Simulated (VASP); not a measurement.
Set up this calculation in VASP 6.6.1, as the native input.

- Task: single point
- Functional: r2SCAN
- Dispersion: rVV10
- Potentials or basis: VASP PAW PBE potentials, release 64 (Cd, S)
- Cutoff: 520 eV
- k mesh: 12 × 12 × 2
- Occupations: fermi-dirac, width 0.03 eV
- Spin: no spin polarisation
- Dipole correction: no
- Further INCAR settings: ALGO = Normal; EDIFF = 1e-07; NBANDS = 46

Crystal: CdS.

```
CELL_PARAMETERS angstrom
4.14030 0.00000 0.00000
-2.07015 3.58560 0.00000
0.00000 0.00000 13.49218
ATOMIC_POSITIONS crystal
Cd 0.00000 0.00000 0.99969
Cd 0.33333 0.66667 0.24991
Cd 0.00000 0.00000 0.49969
Cd 0.66667 0.33333 0.74991
S 0.00000 0.00000 0.18761
S 0.33333 0.66667 0.43779
S 0.00000 0.00000 0.68761
S 0.66667 0.33333 0.93779
```

One way to write it, as run:

POSCAR

```
CdS
1.0
    4.1402952726      0.0000000000      0.0000000000
   -2.0701476363      3.5856008852      0.0000000000
    0.0000000000      0.0000000000     13.4921848296
Cd S
4 4
Direct
    0.0000000000      0.0000000000     -0.0003092893
    0.3333333333      0.6666666667      0.2499089020
    0.0000000000      0.0000000000      0.4996907107
    0.6666666667      0.3333333333      0.7499089020
    0.0000000000      0.0000000000      0.1876129722
    0.3333333333      0.6666666667      0.4377874150
    0.0000000000      0.0000000000      0.6876129722
    0.6666666667      0.3333333333      0.9377874150
```

INCAR.step1

```
PREC = Accurate
ENCUT = 520
ISMEAR = -1
SIGMA = 0.03
LREAL = False
LASPH = True
NELM = 60
NBANDS = 46
GGA = PE
ALGO = Normal
EDIFF = 1E-4
LWAVE = True
LCHARG = False
```

INCAR.step2

```
PREC = Accurate
ENCUT = 520
EDIFF = 1E-7
ISMEAR = -1
SIGMA = 0.03
LREAL = False
LASPH = True
NELM = 60
ALGO = Normal
ISIF = 2
LWAVE = False
LCHARG = True
METAGGA = R2SCAN
LMIXTAU = True
LUSE_VDW = True
IVDW_NL = 2
BPARAM = 11.95
CPARAM = 0.0093
LELF = True
LVHAR = True
NBANDS = 46
ISTART = 1
```

KPOINTS

```
regular mesh
0
Gamma
  12 12 2
```

Potentials or basis: VASP PAW PBE potentials, release 64 (Cd, S).

Command:

```sh
$ cat potpaw_PBE.64/Cd/POTCAR potpaw_PBE.64/S/POTCAR > POTCAR
$ cp INCAR.step1 INCAR
$ mpirun -np 1 vasp_std > vasp.out
$ cp INCAR.step2 INCAR
$ mpirun -np 1 vasp_std > vasp.out
```

Results of the run:

```
Pressure               : 0.4 GPa
Largest force          : 0.003 eV/Å
Band gap on the k mesh : 1.56 eV
```

Caveat: the PAW data sets were made with another functional, which shifts forces and pressure a little.

Wall time 16 min on 1 thread of Intel(R) Xeon(R) 6975P-C (Granite Rapids), on a shared host, peak memory 0.87 GiB.
